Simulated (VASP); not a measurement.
# SiW6 in VASP: a series of runs

Runs on SiW6. Level: PBE+D3(BJ). Tasks: single point.

All numbers are computed with VASP 6.6.1; they aren't measurements. Logs are shortened: lines on timing, memory, paths and dates and some standing lists are left out, and cuts for length are marked.

**1. The cell of the first run**

The cell holds a slab with vacuum, 7 atoms: a = 4.468 Å, b = 4.468 Å, c = 21.626 Å, α = 90.00°, β = 90.00°, γ = 120.00°.

**2. Single point, PBE+D3(BJ)**

File INCAR:

```
  ALGO = Normal
  DIPOL = 0.5 0.5 0.318
  EDIFF = 1E-7
  ENCUT = 520
  GGA = PE
  IDIPOL = 3
  ISIF = 2
  ISMEAR = 0
  IVDW = 12
  LASPH = T
  LCHARG = F
  LDIPOL = T
  LREAL = F
  LWAVE = F
  NBANDS = 53
  NELM = 60
  PREC = Accurate
  SIGMA = 0.1
```

File KPOINTS:

```
k-points
0
Gamma
  6 6 1
```

File POSCAR:

```
SiW6
1.0
    4.4682526257      0.0000000000      0.0000000000
   -2.2341263128      3.8696202844      0.0000000000
    0.0000000000      0.0000000000     21.6259061357
W Si
6 1
Direct
    0.6666666667      0.3333333333      0.1849633479
    0.3333333333      0.6666666667      0.2271386095
    0.0000000000      0.0000000000      0.2693138710
    0.6666666667      0.3333333333      0.3085097946
    0.3333333333      0.6666666667      0.3483008428
    0.0000000000      0.0000000000      0.3849968683
    0.2222222222      0.6666666667      0.5005989607
```

Potentials or basis: VASP PAW PBE potentials, release 64 (W_sv, Si).

Run with:

```sh
> cat potpaw_PBE.64/W_sv/POTCAR potpaw_PBE.64/Si/POTCAR > POTCAR
> mpirun -np 1 vasp_std > vasp.out
```

OUTCAR:

```text
EDIFF = 1E-7
   ENCUT = 520
   GGA = PE
   ISIF = 2
   ISMEAR = 0
   IVDW = 12
   LASPH = T
   LREAL = F
   NELM = 60
   PREC = Accurate
 IVDW          = 12

 ion  position               nearest neighbor table
   1  0.667  0.333  0.185-   4 2.67   2 2.74   2 2.74   2 2.74   3 3.16   3 3.16   3 3.16
   2  0.333  0.667  0.227-   5 2.62   3 2.74   3 2.74   3 2.74   1 2.74   1 2.74   1 2.74   4 3.12
                             4 3.12   4 3.12
   3  0.000  0.000  0.269-   6 2.50   4 2.72   4 2.72   4 2.72   2 2.74   2 2.74   2 2.74   5 3.09
                             5 3.09   5 3.09   1 3.16   1 3.16   1 3.16
   4  0.667  0.333  0.309-   1 2.67   3 2.72   3 2.72   3 2.72   5 2.72   5 2.72   5 2.72   6 3.06
                             6 3.06   6 3.06   2 3.12   2 3.12   2 3.12
   5  0.333  0.667  0.348-   2 2.62   6 2.70   6 2.70   6 2.70   4 2.72   4 2.72   4 2.72   3 3.09
                             3 3.09   3 3.09
   6  0.000  0.000  0.385-   3 2.50   5 2.70   5 2.70   5 2.70   4 3.06   4 3.06   4 3.06   7 3.31

   7  0.222  0.667  0.501-   6 3.31

  LATTYP: Found a hexagonal cell.
 ALAT       =     4.4682526257
 C/A-ratio  =     4.8399022945

  Lattice vectors:

 A1 = (   4.4682526257,   0.0000000000,   0.0000000000)
 A2 = (  -2.2341263128,   3.8696202844,   0.0000000000)
 A3 = (   0.0000000000,   0.0000000000,  21.6259061357)

Analysis of symmetry for initial positions (statically):
=====================================================================
 Subroutine PRICEL returns:
 Original cell was already a primitive cell.

 Routine SETGRP: Setting up the symmetry group for a
 hexagonal supercell.

 Subroutine GETGRP returns: Found  1 space group operations
 (whereof  1 operations were pure point group operations)
 out of a pool of 24 trial point group operations.

The static configuration has the point symmetry C_1 .

Analysis of symmetry for dynamics (positions and initial velocities):
=====================================================================
 Subroutine PRICEL returns:
 Original cell was already a primitive cell.

 Routine SETGRP: Setting up the symmetry group for a
 hexagonal supercell.

 Subroutine GETGRP returns: Found  1 space group operations
 (whereof  1 operations were pure point group operations)
 out of a pool of 24 trial point group operations.

The dynamic configuration has the point symmetry C_1 .

 Subroutine INISYM returns: Found  1 space group operations
 (whereof  1 operations are pure point group operations),
 and found     1 'primitive' translations

----------------------------------------------------------------------------------------

                                     Primitive cell

  volume of cell :     373.9215

  direct lattice vectors                    reciprocal lattice vectors
     4.468252626  0.000000000  0.000000000     0.223801133  0.129211644  0.000000000
    -2.234126313  3.869620284  0.000000000     0.000000000  0.258423289  0.000000000
     0.000000000  0.000000000 21.625906136     0.000000000  0.000000000  0.046240837

  length of vectors
     4.468252626  4.468252626 21.625906136     0.258423289  0.258423289  0.046240837

  position of ions in fractional coordinates (direct lattice)
     0.666666667  0.333333333  0.184963348
     0.333333333  0.666666667  0.227138610
     0.000000000  0.000000000  0.269313871
     0.666666667  0.333333333  0.308509795
     0.333333333  0.666666667  0.348300843
     0.000000000  0.000000000  0.384996868
     0.222222222  0.666666667  0.500598961

  ion indices of the primitive-cell ions
   primitive index   ion index
                 1           1
                 2           2
                 3           3
                 4           4
                 5           5
                 6           6
                 7           7

----------------------------------------------------------------------------------------

 KPOINTS: k-points

Automatic generation of k-mesh.
 Grid dimensions read from file:
 generate k-points for:    6    6    1

 Generating k-lattice:

  Cartesian coordinates                     Fractional coordinates (reciprocal lattice)
     0.037300189  0.021535274  0.000000000     0.166666667  0.000000000  0.000000000
     0.000000000  0.043070548  0.000000000     0.000000000  0.166666667  0.000000000
     0.000000000  0.000000000  0.046240837     0.000000000  0.000000000  1.000000000

  Length of vectors
     0.043070548  0.043070548  0.046240837

  Shift w.r.t. Gamma in fractional coordinates (k-lattice)
     0.000000000  0.000000000  0.000000000

 Subroutine IBZKPT returns following result:
 ===========================================

 Found     20 irreducible k-points:

 Following reciprocal coordinates:
            Coordinates               Weight
  0.000000  0.000000  0.000000      1.000000
  0.166667 -0.000000  0.000000      2.000000
  0.000000  0.166667  0.000000      2.000000
 -0.166667  0.166667  0.000000      2.000000
  0.333333 -0.000000  0.000000      2.000000
  0.000000  0.333333  0.000000      2.000000
[... 12 lines left out ...]
  0.500000 -0.166667  0.000000      2.000000
  0.333333  0.333333  0.000000      2.000000
   k-points           NKPTS =     20   k-points in BZ     NKDIM =     20   number of bands    NBANDS=     53
   number of dos      NEDOS =    301   number of ions     NIONS =      7
   total plane-waves  NPLWV = 209952
   dimension x,y,z NGX =    36 NGY =   36 NGZ =  162
   dimension x,y,z NGXF=    72 NGYF=   72 NGZF=  324
   ions per type =               6   1
   NGX,Y,Z   is equivalent  to a cutoff of  13.39, 13.39, 12.45 a.u.
   NGXF,Y,Z  is equivalent  to a cutoff of  26.79, 26.79, 24.91 a.u.
 SYSTEM =  unknown system
   PREC   = accura    normal or accurate (medium, high low for compatibility)
   ISTART =      0    job   : 0-new  1-cont  2-samecut
   ICHARG =      2    charge: 1-file 2-atom 10-const
   ISPIN  =      1    spin polarized calculation?
   LNONCOLLINEAR =      F non collinear calculations
   LSORBIT =      F    spin-orbit coupling
   LASPH  =      T    aspherical Exc in radial PAW
   ENCUT  =  520.0 eV  38.22 Ry    6.18 a.u.   8.31  8.31 40.21*2*pi/ulx,y,z
   NELM   =     60;   NELMIN=  2; NELMDL= -5     # of ELM steps
   EDIFF  = 0.1E-06   stopping-criterion for ELM
   LREAL  =      F    real-space projection
   EDIFFG = 0.1E-05   stopping-criterion for IOM
   NSW    =      0    number of steps for IOM
   IBRION =     -1    ionic relax: 0-MD 1-quasi-New 2-CG
   NFREE  =      0    steps in history (QN), initial steepest desc. (CG)
   ISIF   =      2    stress and relaxation
   ISYM   =      2    0-nonsym 1-usesym 2-fastsym
   POTIM  = 0.5000    time-step for ionic-motion
   TEBEG  =    0.0;   TEEND  =   0.0 temperature during run
   PSTRESS=    0.0 pullay stress
   NELECT =      88.0000    total number of electrons
   NUPDOWN=      -1.0000    fix difference up-down
   EMIN   =  10.00;   EMAX   =-10.00  energy-range for DOS
   EFERMI =   0.00;   METHOD = LEGACY
   ISMEAR =     0;   SIGMA  =   0.10  broadening in eV -4-tet -1-fermi 0-gaus
   EFERMI_NEDOS =   21; number of points for ismear=-14 and -15
   IALGO  =     38    algorithm
   IMIX   =      4    mixing-type and parameters
     AMIX     =   0.40;   BMIX     =  1.00
     AMIX_MAG =   1.60;   BMIX_MAG =  1.00
  volume/ion in A,a.u.               =      53.42       360.48
  Fermi-wavevector in a.u.,A,eV,Ry     =   1.010747  1.910034 13.899828  1.021609
  Thomas-Fermi vector in A             =   2.143754
   LORBIT       =      0    0 simple, 1 ext, 2 COOP (PROOUT), +10 PAW based schemes
   GGA     = PE    functional components
   LHFCALC =     F    Hartree Fock is set to
   AEXX    =    0.0000 exact exchange contribution
   IVDW    =    12    specifies the selected vdW correction
   LEPSILON=     F    determine dielectric tensor
   LRPA    =     F    only Hartree local field effects (RPA)
 non-spin polarized calculation
 Gauss-broadening in eV      SIGMA  =   0.10
  energy-cutoff  :      520.00
  volume of cell :      373.92
 maximum number of plane-waves:     10113
 NGX is ok and might be reduce to    36

 dipolmoment           0.000000      0.000000     -0.272850 electrons x Angstroem

 number of electron      88.0000001 magnetization

 dipolmoment           0.000000      0.000000      0.079528 electrons x Angstroem

 Free energy of the ion-electron system (eV)
  ---------------------------------------------------
  ext. energy  EPLUGINS =         0.00000000
  ---------------------------------------------------
  free energy    TOTEN  =       -73.25514294 eV

  energy without entropy =      -73.21147331  energy(sigma->0) =      -73.23330812

 E-fermi :   0.2461     XC(G=0):  -5.3014

 val. band max:        0.2430411634   @ k =   0.1667   0.3333   0.0000
 cond. band min:       0.2514030807   @ k =  -0.1667   0.5000   0.0000
 fundamental gap:      0.0083619172
 Fermi energy:         0.2460855209

 k-point     1 :       0.0000    0.0000    0.0000
  band No.  band energies     occupation
      1     -73.7537      2.00000
      2     -73.6337      2.00000
      3     -73.6249      2.00000
      4     -73.5619      2.00000
      5     -73.4469      2.00000
      6     -73.3766      2.00000
[... 45 lines left out ...]
     52       2.7049      0.00000
     53       2.8273      0.00000

 k-point     2 :       0.1667   -0.0000    0.0000
  band No.  band energies     occupation
      1     -73.7451      2.00000
      2     -73.6388      2.00000
      3     -73.6231      2.00000
      4     -73.5584      2.00000
      5     -73.4524      2.00000
      6     -73.3802      2.00000
[... 45 lines left out ...]
     52       2.6095      0.00000
     53       2.8497      0.00000
[... 950 lines left out ...]
     52       2.2404      0.00000
     53       2.4437      0.00000

 k-point    20 :       0.3333    0.3333    0.0000
  band No.  band energies     occupation
      1     -73.7032      2.00000
      2     -73.6661      2.00000
      3     -73.6169      2.00000
      4     -73.5423      2.00000
      5     -73.4769      2.00000
      6     -73.3936      2.00000
[... 45 lines left out ...]
     52       2.0391      0.00000
     53       2.2490      0.00000

------------------------ aborting loop because EDIFF is reached ----------------------------------------

 vacuum level on the upper side and lower side of the slab       (xc-potential included)         0.300        -0.501

 Edisp (eV)   -2.87100

 E8    (eV) :    -1.5051

  FORCE on cell =-STRESS in cart. coord.  units (eV):
  Direction    XX          YY          ZZ          XY          YZ          ZX
  --------------------------------------------------------------------------------------
  -------------------------------------------------------------------------------------
  Total      -8.41931    -8.31580    -8.05248     0.14278     0.07320     0.26323
  in kB     -36.07503   -35.63153   -34.50322     0.61179     0.31364     1.12789
  external pressure =      -35.40 kB  Pullay stress =        0.00 kB

 VOLUME and BASIS-vectors are now :
 -----------------------------------------------------------------------------
  energy-cutoff  :      520.00
  volume of cell :      373.92
      direct lattice vectors                 reciprocal lattice vectors
     4.468252626  0.000000000  0.000000000     0.223801133  0.129211644  0.000000000
    -2.234126313  3.869620284  0.000000000     0.000000000  0.258423289  0.000000000
     0.000000000  0.000000000 21.625906136     0.000000000  0.000000000  0.046240837

 POSITION                                       TOTAL-FORCE (eV/Angst)
 -----------------------------------------------------------------------------------
      2.23413      1.28987      4.00000         0.049514      0.011234      2.115160
     -0.00000      2.57975      4.91208        -0.033488     -0.003215     -0.940557
      0.00000      0.00000      5.82416         0.031242     -0.016202     -1.491867
      2.23413      1.28987      6.67180        -0.213097      0.029873     -0.392309
     -0.00000      2.57975      7.53232        -0.190056      0.032615      1.419592
      0.00000      0.00000      8.32591         0.380619     -0.112532      1.398850
     -0.49647      2.57975     10.82591        -0.024735      0.058227     -2.108870
 -----------------------------------------------------------------------------------
    total drift:                                0.000084      0.000005     -0.000483

  FREE ENERGIE OF THE ION-ELECTRON SYSTEM (eV)
  ---------------------------------------------------
  free  energy   TOTEN  =       -76.1261384823 eV

  energy  without entropy=      -76.0824688508  energy(sigma->0) =      -76.10430367

 vacuum level on the upper side and lower side of the slab         4.937         4.113
```

Wall time 12 min (1 thread of Intel Xeon 6975P-C (Granite Rapids), shared host); peak memory 0.66 GiB.

What came out:

```yaml
Free_energy: -76.1261 eV
Largest_force: 2.116 eV/Å
Band_gap_on_the_k_mesh: zero (bands 44 and 45 overlap by 0.36 eV)
Dispersion_energy_per_atom: -0.410 eV
```

Forces in eV/Å, atoms in the order of the input:
```
W    0.050  0.011  2.115
W   -0.033 -0.003 -0.941
W    0.031 -0.016 -1.492
W   -0.213  0.030 -0.392
W   -0.190  0.033  1.420
W    0.381 -0.113  1.399
Si  -0.025  0.058 -2.109
```

Levels at points of the mesh, in eV from the Fermi level:
```
           k point  band 40  band 41  band 42  band 43  band 44  band 45  band 46  band 47  band 48  band 49
(0.00, 0.00, 0.00)    -1.23    -1.08    -1.07    -0.82    -0.43     0.90     1.26     1.59     1.64     1.65
(0.50, 0.00, 0.00)    -1.34    -0.95    -0.59    -0.26     0.05     0.26     0.28     0.76     1.21     1.46
(0.00, 0.50, 0.00)    -1.34    -0.99    -0.66    -0.33     0.10     0.19     0.26     0.80     1.33     1.39
(0.50, 0.50, 0.00)    -1.34    -1.07    -0.72    -0.35     0.08     0.13     0.25     0.79     1.42     1.47
```

Caveat: spin-orbit coupling is left out, which moves the levels of the heavy elements.

[end of part 1 of 2]

The gap in the log of VASP goes by the Fermi energy; the results here count the filled bands.